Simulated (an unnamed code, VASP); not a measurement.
**Ga2SeS2: VASP beside the unnamed code**

File INCAR:

```
PREC = Accurate
ENCUT = 500
EDIFF = 1E-7
ISMEAR = 0
SIGMA = 0.1
LREAL = False
LASPH = True
NELM = 120
ALGO = Normal
ISIF = 3
LWAVE = False
LCHARG = False
GGA = PE
IBRION = 2
NSW = 100
EDIFFG = -0.01
GGA_COMPAT = False
NELMIN = 4
```

File KPOINTS:

```
regular mesh
0
Gamma
  12 12 6
```

The input POSCAR:

```
Ga2SeS2
1.0
    4.4439950860      0.0000000000      0.0000000000
   -2.2219975430      3.8486126388      0.0000000000
    0.0000000000      0.0000000000      7.7372957670
Ga Se S
2 1 2
Direct
    0.0000000000      0.0000000000      0.6923567544
    0.0000000000      0.0000000000      0.3076432456
    0.0000000000      0.0000000000      0.0000000000
    0.3333333333      0.6666666667      0.5000000000
    0.6666666667      0.3333333333      0.5000000000
```

Input for the unnamed code:

```yaml
crystal:
  lattice:
    - [4.443995086, 0.0, 0.0]
    - [-2.221997543, 3.8486126388, 0.0]
    - [0.0, 0.0, 7.737295767]
  atoms:
    - { symbol: Ga, position: [0.0, 0.0, 0.6923567544] }
    - { symbol: Ga, position: [0.0, 0.0, 0.3076432456] }
    - { symbol: Se, position: [0.0, 0.0, 0.0] }
    - { symbol: S, position: [0.3333333333, 0.6666666667, 0.5] }
    - { symbol: S, position: [0.6666666667, 0.3333333333, 0.5] }
basis:
  ecutwfc: 420
kpoints:
  mp_grid: { grid: [12, 12, 6] }
hamiltonian:
  xc: pbe
scf:
  occupations: { method: gaussian, width: 0.1 }
output:
  forces: true
  stress: true
  eigenvalues: true
relax:
  adjacent_minimum: "off"
  f_tol: 0.01
  max_steps: 80
  cell: { stress_tol: 0.05 }
```

Alike in both runs: task relaxation of cell and atoms; functional PBE; k mesh 12 × 12 × 6; occupations gaussian, width 0.1 eV; no spin polarisation.

|  | VASP | unnamed code |
| --- | --- | --- |
| version | VASP 6.6.1 | unnamed code |
| potentials or method | VASP PAW PBE potentials, release 64 (Ga_d, Se, S) | scalar-relativistic, plane waves, PAW |
| plane-wave cutoff (eV) | 500 | 420 |
| valence electrons in the cell | 44 | 54 |

|  | VASP | unnamed code | unnamed code less VASP |
| --- | --- | --- | --- |
| gap on the k mesh at the Fermi level, each at its own relaxed structure (eV) | none | none | - |
| relaxed volume (Å³/atom) | 26.35 | 26.35 | -0.008 |
| relaxed length of the cell vector where the two differ most in proportion (Å) | 7.563 | 7.549 | -0.0139 |

A gap of «none» marks a metal or a gap that the smearing closes. VASP's potentials hold 44 valence electrons a cell and the unnamed code's 54, so a difference there can come from the potentials and not from the codes.

Wall times: PBE cell relaxation in the unnamed code, 3.1 min on one thread of Intel Xeon at 2.5 GHz (Skylake/Cascade Lake). The hosts were shared, so the times are rough. The unnamed code was a development build.
